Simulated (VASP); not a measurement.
Wanted: the native input for a VASP 6.6.1 run.

```
Task                   : single point
Functional             : PBE
Potentials or basis    : VASP PAW PBE potentials, release 64 (O, Li_sv)
Cutoff                 : 750 eV
k mesh                 : 10 × 10 × 10
Occupations            : gaussian, width 0.025 eV
Spin                   : no spin polarisation
Dipole correction      : no
Further INCAR settings : ALGO = Normal; EDIFF = 1e-06; NBANDS = 13
```

The structure of Li2O lies in POSCAR:

```
Li2O
1.0
    0.0000000000      2.3268543819      2.3268543819
    2.3268543819      0.0000000000      2.3268543819
    2.3268543819      2.3268543819      0.0000000000
O Li
1 2
Direct
    0.0000000000      0.0000000000      0.0000000000
    0.2500000000      0.2500000000      0.2500000000
    0.7500000000      0.7500000000      0.7500000000
```

These files were run (other wordings do the same):

INCAR

```
SYSTEM = Li2O
PREC     = Accurate       ! precision mode
ENCUT    = 750            ! plane-wave cutoff, eV
EDIFF    = 1E-6           ! SCF threshold, eV
ISMEAR   = 0              ! smearing method
SIGMA    = 0.025          ! smearing width, eV
LREAL    = .FALSE.        ! projectors in reciprocal space
LASPH    = .TRUE.         ! aspherical terms in the spheres
NELM     = 120            ! most SCF steps
ALGO     = Normal         ! electronic algorithm
ISIF     = 2              ! what is computed and relaxed
LWAVE    = .FALSE.        ! write WAVECAR
LCHARG   = .FALSE.        ! write CHGCAR
GGA      = PE             ! functional
NBANDS   = 13             ! bands
GGA_COMPAT= .FALSE.
```

KPOINTS

```
Automatic mesh
0
G
  10 10 10
  0 0 0
```

Potentials or basis: VASP PAW PBE potentials, release 64 (O, Li_sv).

The run is started by

```bash
$ cat potpaw_PBE.64/O/POTCAR potpaw_PBE.64/Li_sv/POTCAR > POTCAR
$ mpirun -np 1 vasp_std > vasp.out
```

It gave:

```yaml
Pressure: -1.7 GPa
Band_gap_on_the_k_mesh: 4.94 eV, indirect (least direct gap 5.11 eV)
```

Wall time 22 s on 1 thread of Intel Xeon 6975P-C, with other jobs on the host, peak memory 0.17 GiB.
